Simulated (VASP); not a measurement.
A run of VASP 6.6.1:

File INCAR:

```
ALGO = Normal
EDIFF = 1E-6
ENCUT = 500
GGA = CA
GGA_COMPAT = F
ISIF = 2
ISMEAR = 0
LASPH = T
LCHARG = F
LREAL = F
LWAVE = F
NBANDS = 16
NELM = 120
PREC = Accurate
SIGMA = 0.1
```

File KPOINTS:

```
k-points
0
Gamma
  9 9 4
```

The input POSCAR:

```
Ir
1.0
    2.7030541958      0.0000000000      0.0000000000
   -1.3515270979      2.3409136014      0.0000000000
    0.0000000000      0.0000000000      4.3865887121
Ir
2
Direct
    0.3333333333      0.6666666667      0.2500000000
    0.6666666667      0.3333333333      0.7500000000
```

Potentials or basis: VASP PAW LDA potentials, release 64 (Ir).

Run with:

```console
$ cat potpaw_LDA.64/Ir/POTCAR > POTCAR
$ mpirun -np 1 vasp_std > vasp.out
```

Hardware: 1 thread of Intel(R) Xeon(R) Processor (Emerald Rapids), on a shared host.

**Question.** Estimate the wall time of this run.

**Answer.** It took 9.9 s on 1 thread of Intel(R) Xeon(R) Processor (Emerald Rapids) (shared host), peak memory 0.13 GiB. Counts: scf iterations 12, k points 36.
